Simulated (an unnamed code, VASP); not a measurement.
Cs5I2: VASP beside the unnamed code

```xyz
7
Lattice="7.9807 0.0000 0.0000 -3.9904 6.9115 0.0000 0.0000 0.0000 12.5000" Properties=species:S:1:pos:R:3 pbc="T T T"
Cs    0.0000    4.6077    3.6137
Cs    0.0000    4.6077    8.8862
Cs    3.9904    2.3038    8.8862
Cs    3.9904    2.3038    3.6137
Cs    0.0000    0.0000    0.0000
I     0.0000    4.6077    0.0000
I     3.9904    2.3038    0.0000
```

Alike in both runs: functional PBE; k mesh 3 × 3 × 2; occupations gaussian, width 0.1 eV; no spin polarisation.

The unnamed code relaxed the structure, and its values are those at the end. VASP's run is a single point on that final structure, the one shown.

|  | VASP | unnamed code |
| --- | --- | --- |
| version | VASP 6.6.1 | unnamed code |
| potentials or method | VASP PAW PBE potentials, release 64 (Cs_sv, I) | scalar-relativistic, plane waves, PAW |
| plane-wave cutoff (eV) | 520 | 420 |
| valence electrons in the cell | 59 | 79 |

The unnamed code gave:

* gap on the k mesh at the Fermi level (eV): none
* pressure (GPa): 0.0
* rms of the force components (eV/Å): 0.006

Q: Estimate VASP's values.

A: gap on the k mesh at the Fermi level (eV): none; pressure (GPa): 0.0; rms of the force components (eV/Å): 0.010.

A gap of «none» marks a metal or a gap that the smearing closes. The functional is the same, so the differences come from potentials, cutoffs and numerics. VASP's potentials hold 59 valence electrons a cell and the unnamed code's 79, so a difference there can come from the potentials and not from the codes.

Neither program's run includes spin-orbit coupling.

How long it took:

- unnamed code: 143 s of wall time on 1 thread of an Intel Xeon Platinum 8259CL (Skylake/Cascade Lake), started by `dft run input.yaml --threads 1 --pin off --max-ram 2560MiB --backend cpu --events-out ev --progress --plain --runs-dir out`.

Each time is that of a single run on a shared host, so it is rough. The unnamed code's time covers its whole relaxation, of 11 steps. The unnamed code was a development build. These times show the scale of the cost.
